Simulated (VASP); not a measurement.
Write the native input for VASP 6.6.1 that does the following.

* Task: single point
* Functional: LDA
* Potentials or basis: VASP PAW LDA potentials, release 64 (Fe, Co)
* Cutoff: 520 eV
* k mesh: 10 × 10 × 14
* Occupations: gaussian, width 0.15 eV
* Spin: collinear spin, ferromagnetic start
* Starting moments: [2.34, 2.66, 2.66, 1.9] μB
* Dipole correction: no
* Further INCAR settings: ALGO = Normal; EDIFF = 1e-07; NBANDS = 28

The structure of Fe3Co lies in POSCAR:

```
Fe3Co
1.0
    4.1085000000      0.0000000000      0.0000000000
    0.0000000000      4.1085000000      0.0000000000
    0.0000000000      0.0000000000      2.8938000000
Fe Co
3 1
Direct
    0.5000000000      0.5000000000      0.0000000000
    0.5000000000      0.0000000000      0.5000000000
    0.0000000000      0.5000000000      0.5000000000
    0.0000000000      0.0000000000      0.0000000000
```

These files were run (other wordings do the same):

INCAR

```
PREC = Accurate ; ENCUT = 520
EDIFF = 1E-7 ; ISMEAR = 0
SIGMA = 0.15 ; LREAL = False
LASPH = True ; NELM = 150
ALGO = Normal ; ISIF = 2
LWAVE = False ; LCHARG = False
ISPIN = 2 ; MAGMOM = 2.34 2.66 2.66 1.9
LORBIT = 11 ; LMAXMIX = 4
GGA = CA ; NBANDS = 28
```

KPOINTS

```
Automatic mesh
0
Gamma
  10 10 14
```

Potentials or basis: VASP PAW LDA potentials, release 64 (Fe, Co).

Run with:

```sh
$ cat potpaw_LDA.64/Fe/POTCAR potpaw_LDA.64/Co/POTCAR > POTCAR
$ mpirun -np 1 vasp_std > vasp.out
```

It gave:

The pressure is -25.3 GPa and the net moment is 9.29 μB per cell. The site moments are Fe +2.37, +2.58 (each value once); Co +1.72 μB and the valence electrons inside the program's atomic spheres are Fe 7.15, 7.10 (each value once); Co 8.14.

Caveat: the cell stands under tension.

Wall time 9.6 min on 1 thread of Intel(R) Xeon(R) Processor (Emerald Rapids), on a shared host, peak memory 0.42 GiB.
